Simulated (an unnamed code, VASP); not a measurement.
## Two plane-wave programs on Co

The input INCAR:

```
SYSTEM = Co
PREC = Accurate
ENCUT = 690
EDIFF = 1E-6
ISMEAR = -1
SIGMA = 0.05
LREAL = .False.
LASPH = .True.
NELM = 200
ALGO = Normal
ISIF = 2
LWAVE = .False.
LCHARG = .False.
LNONCOLLINEAR = .True.
MAGMOM = 0.641 0.024 0.225 2.11 -0.426 0.499
LORBIT = 11
LMAXMIX = 4
GGA = PE
NBANDS = 46
GGA_COMPAT = .False.
```

KPOINTS

```
Automatic mesh
0
Gamma
  9 9 5
  0 0 0
```

POSCAR

```
Co
1.0
    2.4873648738      0.0000000000      0.0000000000
   -1.2436824369      2.1541211692      0.0000000000
    0.0000000000      0.0000000000      4.0632895034
Co
2
Direct
    0.3333333333      0.6666666667      0.7401390000
    0.6666666667      0.3333333333      0.2598610000
```

The input input.yaml:

```yaml
crystal:
  lattice:
    - [2.4873648738, 0.0, 0.0]
    - [-1.2436824369, 2.1541211692, 0.0]
    - [0.0, 0.0, 4.0632895034]
  atoms:
    - { symbol: Co, position: [0.3333333333, 0.6666666667, 0.740139], spin: 0.68, spin_axis: [0.641, 0.024, 0.225] }
    - { symbol: Co, position: [0.6666666667, 0.3333333333, 0.259861], spin: 2.21, spin_axis: [2.11, -0.426, 0.499] }
hamiltonian:
  xc: pbe
  pseudopotentials: { kind: paw }
magnetization:
  noncollinear: true
  spin_orbit: false
kpoints:
  mp_grid: { grid: [9, 9, 5] }
scf:
  occupations: { method: fermi_dirac, width: 0.05 }
output:
  forces: true
  stress: true
  eigenvalues: true
  write_density: true
  write_potential: true
  elf: true
  volumetric_format: npy
```

Alike in both runs: task single point; functional PBE; k mesh 9 × 9 × 5; occupations fermi-dirac, width 0.05 eV; non-collinear spin.

|  | VASP | unnamed code |
| --- | --- | --- |
| version | VASP 6.6.1 | unnamed code |
| potentials or method | VASP PAW PBE potentials, release 64 (Co_sv) | unnamed-code PAW |
| plane-wave cutoff (eV) | 690 | 420 |
| valence electrons in the cell | 34 | 34 |

The unnamed code gave:

- gap on the k mesh at the Fermi level (eV): none
- pressure (GPa): -0.7
- traceless stress, the component that is largest in VASP (GPa): -0.33
- rms of the force components (eV/Å): 0.291
- net moment per atom (μB): 1.55
- size of the moment on the site where the two differ most (μB): 1.57

Task: Estimate VASP's values.

Result: gap on the k mesh at the Fermi level (eV): none; pressure (GPa): -2.0; traceless stress, the component that is largest in VASP (GPa): -0.30; rms of the force components (eV/Å): 0.290; net moment per atom (μB): 1.55; size of the moment on the site where the two differ most (μB): 1.63.

Site moments also hang on the region over which each program counts them. Atom by atom the forces differ by 0.002 eV/Å (rms over components). A gap of «none» marks a metal or a gap that the smearing closes.

Run times:

- unnamed code: 16 s of wall time on 2 threads of an Arm Neoverse V2, started by `dft run input.yaml --threads 2 --pin off --max-ram 5632MiB --backend cpu --events-out ev --progress --plain --runs-dir out`.

Each run was timed once on a host shared with other jobs, which can slow it. A run may also have computed things that aren't shown. The unnamed code was a development build. These times show the scale of the cost.
